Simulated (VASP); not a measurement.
# Mn: single point with RPBE

The system is Mn.

```
CELL_PARAMETERS angstrom
0.00000 1.78705 1.78705
1.78705 0.00000 1.78705
1.78705 1.78705 0.00000
ATOMIC_POSITIONS crystal
Mn 0.00000 0.00000 0.00000
```

This cell differs from its parent crystal: volume scaled by 1.04.

| Property | Result |
| --- | --- |
| Program | VASP 6.6.1 |
| Task | single point |
| Functional | RPBE |
| Potentials or basis | VASP PAW PBE potentials, release 64 (Mn_pv) |
| Cutoff | 520 eV |
| k mesh | 17 × 17 × 17 |
| Occupations | fermi-dirac, width 0.1 eV |
| Spin | no spin polarisation |

```
Pressure : -9.3 GPa
```

Levels at points of the mesh, in eV from the Fermi level:
```csv
k point,band 4,band 5,band 6,band 7,band 8,band 9,band 10,band 11
"(0.00, 0.00, 0.00)",-8.04,-1.04,-1.04,-1.04,0.51,0.51,20.95,26.40
```

Wall time 17 s on 1 thread of AMD EPYC 7R13 Processor (Zen 3) (shared host), peak memory 0.11 GiB.

Caveat: the PAW data sets were made with another functional, which shifts forces and pressure a little; the run has no spin polarisation. Spin polarisation is off, so any magnetic state and its effect on volume and gap are missing.
